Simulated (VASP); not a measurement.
# TaS2 in VASP: single point with PBE

Aim: the single point of TaS2 with PBE.

All numbers are computed with VASP 6.6.1; they aren't measurements. Logs are shortened: lines on timing, memory, paths and dates and some standing lists are left out, and cuts for length are marked.

## Step 1: The cell of the first run

The cell holds a slab with vacuum, 3 atoms: a = 3.324 Å, b = 3.324 Å, c = 26.320 Å, α = 90.00°, β = 90.00°, γ = 120.00°.

## Step 2: Single point, PBE

Input file INCAR:

```
SYSTEM = TaS2
PREC = Accurate
ENCUT = 400
EDIFF = 1E-6
ISMEAR = 0
SIGMA = 0.04
LREAL = .False.
LASPH = .True.
NELM = 120
ALGO = Normal
ISIF = 2
LWAVE = .False.
LCHARG = .False.
LDIPOL = .True.
IDIPOL = 3
DIPOL = 0.5 0.5 0.341
GGA = PE
NBANDS = 18
GGA_COMPAT = .False.
NELMDL = -8
```

Input file KPOINTS:

```
regular mesh
0
Gamma
  12 12 1
  0 0 0
```

Input file POSCAR:

```
TaS2
1.0
    3.3241200657      0.0000000000      0.0000000000
   -1.6620600328      2.8787724221      0.0000000000
    0.0000000000      0.0000000000     26.3200000000
S Ta
2 1
Direct
    0.6666666667      0.3333333333      0.2811964686
    0.6666666667      0.3333333333      0.4004026597
    0.3333333333      0.6666666667      0.3407513957
```

Potentials or basis: VASP PAW PBE potentials, release 64 (S, Ta_pv).

Run with:

```
$ cat potpaw_PBE.64/S/POTCAR potpaw_PBE.64/Ta_pv/POTCAR > POTCAR
$ mpirun -np 1 vasp_std > vasp.out
```

OUTCAR:

```text
SYSTEM = TaS2
   PREC = Accurate
   ENCUT = 400
   EDIFF = 1E-6
   ISMEAR = 0
   LREAL = .False.
   LASPH = .True.
   NELM = 120
   ISIF = 2
   GGA = PE
   NELMDL = -8

 ion  position               nearest neighbor table
   1  0.667  0.333  0.281-   3 2.48   3 2.48   3 2.48
   2  0.667  0.333  0.400-   3 2.48   3 2.48   3 2.48
   3  0.333  0.667  0.341-   1 2.48   1 2.48   1 2.48   2 2.48   2 2.48   2 2.48

  LATTYP: Found a hexagonal cell.
 ALAT       =     3.3241200657
 C/A-ratio  =     7.9178848777

  Lattice vectors:

 A1 = (   3.3241200657,   0.0000000000,   0.0000000000)
 A2 = (  -1.6620600328,   2.8787724221,   0.0000000000)
 A3 = (   0.0000000000,   0.0000000000,  26.3200000000)

Analysis of symmetry for initial positions (statically):
=====================================================================
 Subroutine PRICEL returns:
 Original cell was already a primitive cell.

 Routine SETGRP: Setting up the symmetry group for a
 hexagonal supercell.

 Subroutine GETGRP returns: Found  6 space group operations
 (whereof  6 operations were pure point group operations)
 out of a pool of 24 trial point group operations.

The static configuration has the point symmetry C_3v.

Analysis of symmetry for dynamics (positions and initial velocities):
=====================================================================
 Subroutine PRICEL returns:
 Original cell was already a primitive cell.

 Routine SETGRP: Setting up the symmetry group for a
 hexagonal supercell.

 Subroutine GETGRP returns: Found  6 space group operations
 (whereof  6 operations were pure point group operations)
 out of a pool of 24 trial point group operations.

The dynamic configuration has the point symmetry C_3v.

 Subroutine INISYM returns: Found  6 space group operations
 (whereof  6 operations are pure point group operations),
 and found     1 'primitive' translations

----------------------------------------------------------------------------------------

                                     Primitive cell

  volume of cell :     251.8662

  direct lattice vectors                    reciprocal lattice vectors
     3.324120066  0.000000000  0.000000000     0.300831492  0.173685143  0.000000000
    -1.662060033  2.878772422  0.000000000     0.000000000  0.347370286  0.000000000
     0.000000000  0.000000000 26.320000000     0.000000000  0.000000000  0.037993921

  length of vectors
     3.324120066  3.324120066 26.320000000     0.347370286  0.347370286  0.037993921

  position of ions in fractional coordinates (direct lattice)
     0.666666667  0.333333333  0.281196469
     0.666666667  0.333333333  0.400402660
     0.333333333  0.666666667  0.340751396

  ion indices of the primitive-cell ions
   primitive index   ion index
                 1           1
                 2           2
                 3           3

----------------------------------------------------------------------------------------

 KPOINTS: regular mesh

Automatic generation of k-mesh.
 Grid dimensions read from file:
 generate k-points for:   12   12    1

 Generating k-lattice:

  Cartesian coordinates                     Fractional coordinates (reciprocal lattice)
     0.025069291  0.014473762  0.000000000     0.083333333 -0.000000000  0.000000000
     0.000000000  0.028947524  0.000000000     0.000000000  0.083333333  0.000000000
     0.000000000  0.000000000  0.037993921     0.000000000  0.000000000  1.000000000

  Length of vectors
     0.028947524  0.028947524  0.037993921

  Shift w.r.t. Gamma in fractional coordinates (k-lattice)
     0.000000000  0.000000000  0.000000000

 Subroutine IBZKPT returns following result:
 ===========================================

 Found     19 irreducible k-points:

 Following reciprocal coordinates:
            Coordinates               Weight
  0.000000  0.000000  0.000000      1.000000
  0.083333  0.000000  0.000000      6.000000
  0.166667  0.000000  0.000000      6.000000
  0.250000  0.000000  0.000000      6.000000
  0.333333  0.000000  0.000000      6.000000
  0.416667  0.000000  0.000000      6.000000
[... 11 lines left out ...]
  0.333333  0.250000  0.000000     12.000000
  0.333333  0.333333  0.000000      2.000000
   k-points           NKPTS =     19   k-points in BZ     NKDIM =     19   number of bands    NBANDS=     18
   number of dos      NEDOS =    301   number of ions     NIONS =      3
   total plane-waves  NPLWV = 103680
   dimension x,y,z NGX =    24 NGY =   24 NGZ =  180
   dimension x,y,z NGXF=    48 NGYF=   48 NGZF=  360
   ions per type =               2   1
   NGX,Y,Z   is equivalent  to a cutoff of  12.00, 12.00, 11.37 a.u.
   NGXF,Y,Z  is equivalent  to a cutoff of  24.01, 24.01, 22.74 a.u.
 SYSTEM =  TaS2
   PREC   = accura    normal or accurate (medium, high low for compatibility)
   ISTART =      0    job   : 0-new  1-cont  2-samecut
   ICHARG =      2    charge: 1-file 2-atom 10-const
   ISPIN  =      1    spin polarized calculation?
   LNONCOLLINEAR =      F non collinear calculations
   LSORBIT =      F    spin-orbit coupling
   LASPH  =      T    aspherical Exc in radial PAW
   ENCUT  =  400.0 eV  29.40 Ry    5.42 a.u.   5.42  5.42 42.92*2*pi/ulx,y,z
   NELM   =    120;   NELMIN=  2; NELMDL= -8     # of ELM steps
   EDIFF  = 0.1E-05   stopping-criterion for ELM
   LREAL  =      F    real-space projection
   EDIFFG = 0.1E-04   stopping-criterion for IOM
   NSW    =      0    number of steps for IOM
   IBRION =     -1    ionic relax: 0-MD 1-quasi-New 2-CG
   NFREE  =      0    steps in history (QN), initial steepest desc. (CG)
   ISIF   =      2    stress and relaxation
   ISYM   =      2    0-nonsym 1-usesym 2-fastsym
   POTIM  = 0.5000    time-step for ionic-motion
   TEBEG  =    0.0;   TEEND  =   0.0 temperature during run
   PSTRESS=    0.0 pullay stress
   NELECT =      23.0000    total number of electrons
   NUPDOWN=      -1.0000    fix difference up-down
   EMIN   =  10.00;   EMAX   =-10.00  energy-range for DOS
   EFERMI =   0.00;   METHOD = LEGACY
   ISMEAR =     0;   SIGMA  =   0.04  broadening in eV -4-tet -1-fermi 0-gaus
   EFERMI_NEDOS =   21; number of points for ismear=-14 and -15
   IALGO  =     38    algorithm
   IMIX   =      4    mixing-type and parameters
     AMIX     =   0.40;   BMIX     =  1.00
     AMIX_MAG =   1.60;   BMIX_MAG =  1.00
  volume/ion in A,a.u.               =      83.96       566.56
  Fermi-wavevector in a.u.,A,eV,Ry     =   0.737215  1.393134  7.394574  0.543486
  Thomas-Fermi vector in A             =   1.830842
   LORBIT       =      0    0 simple, 1 ext, 2 COOP (PROOUT), +10 PAW based schemes
   GGA     = PE    functional components
   LHFCALC =     F    Hartree Fock is set to
   AEXX    =    0.0000 exact exchange contribution
   IVDW    =     0    specifies the selected vdW correction
   LEPSILON=     F    determine dielectric tensor
   LRPA    =     F    only Hartree local field effects (RPA)
 non-spin polarized calculation
 Gauss-broadening in eV      SIGMA  =   0.04
  energy-cutoff  :      400.00
  volume of cell :      251.87
 maximum number of plane-waves:      4655
 NGX is ok and might be reduce to    24
   NGX = 11   NGY = 11   NGZ = 85

 dipolmoment           0.000000      0.000000     -0.000059 electrons x Angstroem

 number of electron      22.9999993 magnetization

 dipolmoment           0.000000      0.000000      0.000312 electrons x Angstroem

 Free energy of the ion-electron system (eV)
  ---------------------------------------------------
  ext. energy  EPLUGINS =         0.00000000
  ---------------------------------------------------
  free energy    TOTEN  =       -23.21476092 eV

  energy without entropy =      -23.21319170  energy(sigma->0) =      -23.21397631

 E-fermi :  -3.4528     XC(G=0):  -2.8124

 val. band max:       -3.5095617696   @ k =   0.1667   0.1667   0.0000
 cond. band min:      -3.4465473246   @ k =   0.2500   0.0000   0.0000
 fundamental gap:      0.0630144450
 Fermi energy:        -3.4528161655

 k-point     1 :       0.0000    0.0000    0.0000
  band No.  band energies     occupation
      1     -37.9924      2.00000
      2     -37.8811      2.00000
      3     -37.8811      2.00000
      4     -17.4758      2.00000
      5     -15.9326      2.00000
      6      -9.0503      2.00000
[... 10 lines left out ...]
     17       1.2118      0.00000
     18       2.1436      0.00000

 k-point     2 :       0.0833    0.0000    0.0000
  band No.  band energies     occupation
      1     -37.9885      2.00000
      2     -37.9020      2.00000
      3     -37.8859      2.00000
      4     -17.3775      2.00000
      5     -15.9025      2.00000
      6      -8.9299      2.00000
[... 10 lines left out ...]
     17       1.6503      0.00000
     18       2.2732      0.00000

 k-point     3 :       0.1667    0.0000    0.0000
  band No.  band energies     occupation
      1     -37.9779      2.00000
      2     -37.9587      2.00000
      3     -37.8989      2.00000
      4     -17.0997      2.00000
      5     -15.8176      2.00000
      6      -8.6025      2.00000
[... 10 lines left out ...]
     17       2.4022      0.00000
     18       2.6415      0.00000

 k-point     4 :       0.2500    0.0000    0.0000
  band No.  band energies     occupation
      1     -38.0351      2.00000
      2     -37.9632      2.00000
      3     -37.9167      2.00000
      4     -16.6933      2.00000
      5     -15.6942      2.00000
      6      -8.2562      2.00000
[... 270 lines left out ...]
      4     -15.7551      2.00000
      5     -15.3972      2.00000
      6      -8.4661      2.00000
[... 10 lines left out ...]
     17       3.6546      0.00000
     18       4.6216      0.00000

 k-point    18 :       0.3333    0.2500    0.0000
  band No.  band energies     occupation
      1     -38.1328      2.00000
      2     -38.0399      2.00000
      3     -37.9285      2.00000
      4     -15.5600      2.00000
      5     -15.3317      2.00000
      6      -8.4240      2.00000
[... 10 lines left out ...]
     17       3.2476      0.00000
     18       4.4429      0.00000

 k-point    19 :       0.3333    0.3333    0.0000
  band No.  band energies     occupation
      1     -38.1102      2.00000
      2     -38.0751      2.00000
      3     -37.9265      2.00000
      4     -15.4892      2.00000
      5     -15.3042      2.00000
      6      -8.4047      2.00000
[... 10 lines left out ...]
     17       3.5774      0.00000
     18       3.7990      0.00000

------------------------ aborting loop because EDIFF is reached ----------------------------------------

 vacuum level on the upper side and lower side of the slab       (xc-potential included)        -0.005        -0.010

  FORCE on cell =-STRESS in cart. coord.  units (eV):
  Direction    XX          YY          ZZ          XY          YZ          ZX
  --------------------------------------------------------------------------------------
  -------------------------------------------------------------------------------------
  Total        0.4325574      0.4325574      0.0042066      0.0000000      0.0000000      0.0000000
  in kB        2.7515944      2.7515944      0.0267590      0.0000000      0.0000000      0.0000000
  external PRESSURE =       1.8433160 kB  Pullay stress =       0.0000000 kB

 VOLUME and BASIS-vectors are now :
 -----------------------------------------------------------------------------
  energy-cutoff  :      400.00
  volume of cell :      251.87
      direct lattice vectors                 reciprocal lattice vectors
     3.324120066  0.000000000  0.000000000     0.300831492  0.173685143  0.000000000
    -1.662060033  2.878772422  0.000000000     0.000000000  0.347370286  0.000000000
     0.000000000  0.000000000 26.320000000     0.000000000  0.000000000  0.037993921

 POSITION                                       TOTAL-FORCE (eV/Angst)
 -----------------------------------------------------------------------------------
      1.66206      0.95959      7.40109         0.000000     -0.000000     -0.023857
      1.66206      0.95959     10.53860        -0.000000      0.000000     -0.005540
     -0.00000      1.91918      8.96858        -0.000000     -0.000000      0.029397
 -----------------------------------------------------------------------------------
    total drift:                               -0.000000      0.000000      0.000768

  FREE ENERGIE OF THE ION-ELECTRON SYSTEM (eV)
  ---------------------------------------------------
  free  energy   TOTEN  =       -23.2147609195 eV

  energy  without entropy=      -23.2131917015  energy(sigma->0) =      -23.21397631

 vacuum level on the upper side and lower side of the slab         2.436         2.430
```

It took 1.9 min on 1 thread of Intel Xeon 8481C, shared host; peak memory 0.32 GiB.

What came out:

```
Free energy            : -23.2148 eV
Largest force          : 0.029 eV/Å
Band gap on the k mesh : zero (an odd number of electrons rules out a gap without spin polarisation)
```

Forces on the atoms (eV/Å):
```
S    0.000  0.000 -0.024
S    0.000  0.000 -0.006
Ta   0.000  0.000  0.029
```

Caveat: spin-orbit coupling is left out, which moves the levels of the heavy elements; an odd number of electrons without spin polarisation forces a metal; a magnetic or distorted state may lie lower.

The gap in the log of VASP goes by the Fermi energy; the results here count the filled bands.